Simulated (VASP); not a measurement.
# Os (Fm-3m) in VASP: further runs

Runs on Os. Level: PBE. Tasks: single point.

Program: VASP 6.6.1. These are calculated values, not measurements. Logs are shortened: lines on timing, memory, paths and dates and some standing lists are left out, and cuts for length are marked.

## 1. The cell of the first run

It takes space group Fm-3m (No. 225, cubic). Conventional cell: a = 3.856 Å, b = 3.856 Å, c = 3.856 Å, α = 90.00°, β = 90.00°, γ = 90.00°. Within 3.6 Å of Os (site symmetry m-3m) lie 12 Os at 2.73 Å.

This isn't the form of Os at room conditions, which is hcp.

## 2. Single point, PBE (14.33 Å³/atom)

The input, INCAR:

```
PREC = Accurate ; ENCUT = 600
EDIFF = 1E-6 ; ISMEAR = 0
SIGMA = 0.05 ; LREAL = F
LASPH = T ; NELM = 120
ALGO = Normal ; ISIF = 2
LWAVE = F ; LCHARG = T
GGA = PE ; LELF = T
LVHAR = T ; NBANDS = 10
GGA_COMPAT = F
```

The input, KPOINTS:

```
regular mesh
0
Gamma
  18 18 18
```

The input, POSCAR:

```
Os
1.0
    0.0000000000      1.9278290434      1.9278290434
    1.9278290434      0.0000000000      1.9278290434
    1.9278290434      1.9278290434      0.0000000000
Os
1
Direct
    0.0000000000      0.0000000000      0.0000000000
```

Potentials or basis: VASP PAW PBE potentials, release 64 (Os).

Command:

```bash
$ cat potpaw_PBE.64/Os/POTCAR > POTCAR
$ mpirun -np 1 vasp_std > vasp.out
```

OUTCAR:

```text
PREC = Accurate
   ENCUT = 600
   EDIFF = 1E-6
   ISMEAR = 0
   LREAL = F
   LASPH = T
   NELM = 120
   ISIF = 2
   GGA = PE

 ion  position               nearest neighbor table
   1  0.000  0.000  0.000-

  LATTYP: Found a face centered cubic cell.
 ALAT       =     3.8556580868

  Lattice vectors:

 A1 = (   0.0000000000,   1.9278290434,   1.9278290434)
 A2 = (   1.9278290434,   0.0000000000,   1.9278290434)
 A3 = (   1.9278290434,   1.9278290434,   0.0000000000)

Analysis of symmetry for initial positions (statically):
=====================================================================
 Subroutine PRICEL returns:
 Original cell was already a primitive cell.

 Routine SETGRP: Setting up the symmetry group for a
 face centered cubic supercell.

 Subroutine GETGRP returns: Found 48 space group operations
 (whereof 48 operations were pure point group operations)
 out of a pool of 48 trial point group operations.

The static configuration has the point symmetry O_h .

Analysis of symmetry for dynamics (positions and initial velocities):
=====================================================================
 Subroutine PRICEL returns:
 Original cell was already a primitive cell.

 Routine SETGRP: Setting up the symmetry group for a
 face centered cubic supercell.

 Subroutine GETGRP returns: Found 48 space group operations
 (whereof 48 operations were pure point group operations)
 out of a pool of 48 trial point group operations.

The dynamic configuration has the point symmetry O_h .

 Subroutine INISYM returns: Found 48 space group operations
 (whereof 48 operations are pure point group operations),
 and found     1 'primitive' translations

----------------------------------------------------------------------------------------

                                     Primitive cell

  volume of cell :      14.3296

  direct lattice vectors                    reciprocal lattice vectors
     0.000000000  1.927829043  1.927829043    -0.259359097  0.259359097  0.259359097
     1.927829043  0.000000000  1.927829043     0.259359097 -0.259359097  0.259359097
     1.927829043  1.927829043  0.000000000     0.259359097  0.259359097 -0.259359097

  length of vectors
     2.726361979  2.726361979  2.726361979     0.449223134  0.449223134  0.449223134

  position of ions in fractional coordinates (direct lattice)
     0.000000000  0.000000000  0.000000000

  ion indices of the primitive-cell ions
   primitive index   ion index
                 1           1

----------------------------------------------------------------------------------------

 KPOINTS: regular mesh

Automatic generation of k-mesh.
 Grid dimensions read from file:
 generate k-points for:   18   18   18

 Generating k-lattice:

  Cartesian coordinates                     Fractional coordinates (reciprocal lattice)
    -0.014408839  0.014408839  0.014408839     0.055555556  0.000000000  0.000000000
     0.014408839 -0.014408839  0.014408839     0.000000000  0.055555556  0.000000000
     0.014408839  0.014408839 -0.014408839     0.000000000  0.000000000  0.055555556

  Length of vectors
     0.024956841  0.024956841  0.024956841

  Shift w.r.t. Gamma in fractional coordinates (k-lattice)
     0.000000000  0.000000000  0.000000000

 Subroutine IBZKPT returns following result:
 ===========================================

 Found    195 irreducible k-points:

 Following reciprocal coordinates:
            Coordinates               Weight
  0.000000  0.000000  0.000000      1.000000
  0.055556  0.000000  0.000000      8.000000
  0.111111  0.000000  0.000000      8.000000
  0.166667  0.000000  0.000000      8.000000
  0.222222  0.000000  0.000000      8.000000
  0.277778  0.000000  0.000000      8.000000
[... 16 lines left out ...]
 -0.277778  0.055556  0.000000     24.000000
 -0.222222  0.055556  0.000000     24.000000
 [... further k-points ...]
   k-points           NKPTS =    195   k-points in BZ     NKDIM =    195   number of bands    NBANDS=     10
   number of dos      NEDOS =    301   number of ions     NIONS =      1
   total plane-waves  NPLWV =  13824
   dimension x,y,z NGX =    24 NGY =   24 NGZ =   24
   dimension x,y,z NGXF=    48 NGYF=   48 NGZF=   48
   ions per type =               1
   NGX,Y,Z   is equivalent  to a cutoff of  14.63, 14.63, 14.63 a.u.
   NGXF,Y,Z  is equivalent  to a cutoff of  29.27, 29.27, 29.27 a.u.
 SYSTEM =  unknown system
   PREC   = accura    normal or accurate (medium, high low for compatibility)
   ISTART =      0    job   : 0-new  1-cont  2-samecut
   ICHARG =      2    charge: 1-file 2-atom 10-const
   ISPIN  =      1    spin polarized calculation?
   LNONCOLLINEAR =      F non collinear calculations
   LSORBIT =      F    spin-orbit coupling
   LASPH  =      T    aspherical Exc in radial PAW
   ENCUT  =  600.0 eV  44.10 Ry    6.64 a.u.   5.45  5.45  5.45*2*pi/ulx,y,z
   NELM   =    120;   NELMIN=  2; NELMDL= -5     # of ELM steps
   EDIFF  = 0.1E-05   stopping-criterion for ELM
   LREAL  =      F    real-space projection
   EDIFFG = 0.1E-04   stopping-criterion for IOM
   NSW    =      0    number of steps for IOM
   IBRION =     -1    ionic relax: 0-MD 1-quasi-New 2-CG
   NFREE  =      0    steps in history (QN), initial steepest desc. (CG)
   ISIF   =      2    stress and relaxation
   ISYM   =      2    0-nonsym 1-usesym 2-fastsym
   POTIM  = 0.5000    time-step for ionic-motion
   TEBEG  =    0.0;   TEEND  =   0.0 temperature during run
   PSTRESS=    0.0 pullay stress
   NELECT =       8.0000    total number of electrons
   NUPDOWN=      -1.0000    fix difference up-down
   EMIN   =  10.00;   EMAX   =-10.00  energy-range for DOS
   EFERMI =   0.00;   METHOD = LEGACY
   ISMEAR =     0;   SIGMA  =   0.05  broadening in eV -4-tet -1-fermi 0-gaus
   EFERMI_NEDOS =   21; number of points for ismear=-14 and -15
   IALGO  =     38    algorithm
   IMIX   =      4    mixing-type and parameters
     AMIX     =   0.40;   BMIX     =  1.00
     AMIX_MAG =   1.60;   BMIX_MAG =  1.00
  volume/ion in A,a.u.               =      14.33        96.70
  Fermi-wavevector in a.u.,A,eV,Ry     =   1.348010  2.547369 24.723552  1.817130
  Thomas-Fermi vector in A             =   2.475713
   LORBIT       =      0    0 simple, 1 ext, 2 COOP (PROOUT), +10 PAW based schemes
   GGA     = PE    functional components
   LHFCALC =     F    Hartree Fock is set to
   AEXX    =    0.0000 exact exchange contribution
   IVDW    =     0    specifies the selected vdW correction
   LEPSILON=     F    determine dielectric tensor
   LRPA    =     F    only Hartree local field effects (RPA)
 non-spin polarized calculation
 Gauss-broadening in eV      SIGMA  =   0.05
  energy-cutoff  :      600.00
  volume of cell :       14.33
 maximum number of plane-waves:       531
 NGX is ok and might be reduce to    24

 number of electron       8.0000000 magnetization

 Free energy of the ion-electron system (eV)
  ---------------------------------------------------
  ext. energy  EPLUGINS =         0.00000000
  ---------------------------------------------------
  free energy    TOTEN  =       -11.11468143 eV

  energy without entropy =      -11.11379079  energy(sigma->0) =      -11.11423611

 E-fermi :   8.9481     XC(G=0): -13.9175

 val. band max:        8.9159320265   @ k =  -0.3889   0.3333   0.0000
 cond. band min:       8.9587257032   @ k =  -0.2222   0.2778   0.0556
 fundamental gap:      0.0427936767
 Fermi energy:         8.9480541982

 k-point     1 :       0.0000    0.0000    0.0000
  band No.  band energies     occupation
      1      -1.6206      2.00000
      2       6.0913      2.00000
      3       6.0913      2.00000
      4       6.0913      2.00000
      5       9.0314      0.01845
      6       9.0314      0.01845
      7      23.2565      0.00000
      8      28.9331      0.00000
      9      28.9331      0.00000
     10      28.9331      0.00000

 k-point     2 :       0.0556    0.0000    0.0000
  band No.  band energies     occupation
      1      -1.4793      2.00000
      2       6.0055      2.00000
      3       6.1558      2.00000
      4       6.1558      2.00000
      5       8.9848      0.29909
      6       8.9848      0.29909
      7      23.5194      0.00000
      8      28.1812      0.00000
      9      29.1821      0.00000
     10      29.1821      0.00000

 k-point     3 :       0.1111    0.0000    0.0000
  band No.  band energies     occupation
      1      -1.0705      2.00000
      2       5.7848      2.00000
      3       6.3244      2.00000
      4       6.3244      2.00000
      5       8.8819      1.93855
      6       8.8819      1.93855
      7      24.2396      0.00000
      8      26.7679      0.00000
      9      29.9077      0.00000
     10      29.9077      0.00000

 k-point     4 :       0.1667    0.0000    0.0000
  band No.  band energies     occupation
      1      -0.4455      2.00000
      2       5.5303      2.00000
      3       6.5117      2.00000
      4       6.5117      2.00000
      5       8.8367      1.99836
      6       8.8367      1.99836
      7      24.8678      0.00000
      8      25.6931      0.00000
      9      31.0497      0.00000
     10      31.0497      0.00000
[... 222 lines left out ...]
 k-point    22 :      -0.3333    0.0556    0.0000
  band No.  band energies     occupation
      1       1.5424      2.00000
      2       6.1532      2.00000
      3       6.3075      2.00000
      4       6.3753      2.00000
      5       9.9145      0.00000
      6      10.8936      0.00000
      7      20.6558      0.00000
      8      24.6171      0.00000
      9      30.3765      0.00000
     10      32.4480      0.00000

 k-point    23 :      -0.2778    0.0556    0.0000
  band No.  band energies     occupation
      1       1.2384      2.00000
      2       5.5948      2.00000
      3       6.3813      2.00000
      4       6.5123      2.00000
      5       9.2176      0.00000
      6      10.2279      0.00000
      7      22.1224      0.00000
      8      25.8901      0.00000
      9      31.5341      0.00000
     10      33.0408      0.00000

 k-point    24 :      -0.2222    0.0556    0.0000
  band No.  band energies     occupation
      1       0.6465      2.00000
      2       5.2879      2.00000
      3       6.5557      2.00000
      4       6.6675      2.00000
      5       8.6791      2.00000
      6       9.6355      0.00000
      7      23.4633      0.00000
      8      26.5417      0.00000
      9      31.5784      0.00000
     10      32.7488      0.00000

 [... further k-points ...]
[... 5 lines left out ...]
  --------------------------------------------------------------------------------------
  -------------------------------------------------------------------------------------
  Total        0.0041043      0.0041043      0.0041043     -0.0000000      0.0000000      0.0000000
  in kB        0.4589012      0.4589012      0.4589012     -0.0000000      0.0000000      0.0000000
  external PRESSURE =       0.4589012 kB  Pullay stress =       0.0000000 kB

 VOLUME and BASIS-vectors are now :
 -----------------------------------------------------------------------------
  energy-cutoff  :      600.00
  volume of cell :       14.33
      direct lattice vectors                 reciprocal lattice vectors
     0.000000000  1.927829043  1.927829043    -0.259359097  0.259359097  0.259359097
     1.927829043  0.000000000  1.927829043     0.259359097 -0.259359097  0.259359097
     1.927829043  1.927829043  0.000000000     0.259359097  0.259359097 -0.259359097

 POSITION                                       TOTAL-FORCE (eV/Angst)
 -----------------------------------------------------------------------------------
      0.00000      0.00000      0.00000         0.000000      0.000000      0.000000
 -----------------------------------------------------------------------------------
    total drift:                               -0.000000      0.000000     -0.000000

  FREE ENERGIE OF THE ION-ELECTRON SYSTEM (eV)
  ---------------------------------------------------
  free  energy   TOTEN  =       -11.1146814348 eV

  energy  without entropy=      -11.1137907878  energy(sigma->0) =      -11.11423611
```

It took 15 s on 1 thread of Intel Xeon Platinum 8375C at 2.90GHz (Ice Lake), shared host; peak memory 0.17 GiB.

What came out:

```yaml
Free_energy: -11.1147 eV
Pressure: 0.0 GPa
Band_gap_on_the_k_mesh: zero (bands 4 and 5 overlap by 3.68 eV)
```

Caveat: spin-orbit coupling is left out, which moves the levels of the heavy elements.

## 3. Single point, PBE (14.78 Å³/atom)

This run uses another cell than the first one, of 14.78 Å³/atom.

The input, INCAR:

```
ALGO = Normal
EDIFF = 1E-6
ENCUT = 600
GGA = PE
GGA_COMPAT = False
ISIF = 2
ISMEAR = 0
LASPH = True
LCHARG = True
LELF = True
LREAL = False
LVHAR = True
LWAVE = False
NBANDS = 10
NELM = 120
PREC = Accurate
SIGMA = 0.05
```

The input, KPOINTS:

```
k-points
0
Gamma
  18 18 18
```

The input, POSCAR:

```
Os
1.0
    0.0000000000      1.9476326857      1.9476326857
    1.9476326857      0.0000000000      1.9476326857
    1.9476326857      1.9476326857      0.0000000000
Os
1
Direct
    0.0000000000      0.0000000000      0.0000000000
```

Potentials or basis: VASP PAW PBE potentials, release 64 (Os).

Command:

```bash
$ cat potpaw_PBE.64/Os/POTCAR > POTCAR
$ mpirun -np 1 vasp_std > vasp.out
```

It took 12 s on 1 thread of Intel Xeon Platinum 8375C at 2.90GHz (Ice Lake), shared host; peak memory 0.17 GiB.

Results (log left out):

| Item | Value |
| --- | --- |
| Free energy | -11.0986 eV |
| Pressure | -11.3 GPa |
| Band gap on the k mesh | zero (bands 4 and 5 overlap by 3.53 eV) |

Levels at points of the mesh, in eV from the Fermi level:
| k point | band 1 | band 2 | band 3 | band 4 | band 5 | band 6 | band 7 | band 8 |
| --- | --- | --- | --- | --- | --- | --- | --- | --- |
| (0.00, 0.00, 0.00) | -10.30 | -2.73 | -2.73 | -2.73 | 0.07 | 0.07 | 14.32 | 19.81 |
| (0.50, 0.00, 0.00) | -7.18 | -2.87 | -2.87 | -0.16 | 2.29 | 2.29 | 8.37 | 13.84 |
| (0.50, 0.50, 0.00) | -7.01 | -6.33 | 2.24 | 2.28 | 2.92 | 2.92 | 11.46 | 11.97 |

Caveat: the cell stands under tension; spin-orbit coupling is left out, which moves the levels of the heavy elements.

The gap in the log of VASP goes by the Fermi energy; the results here count the filled bands.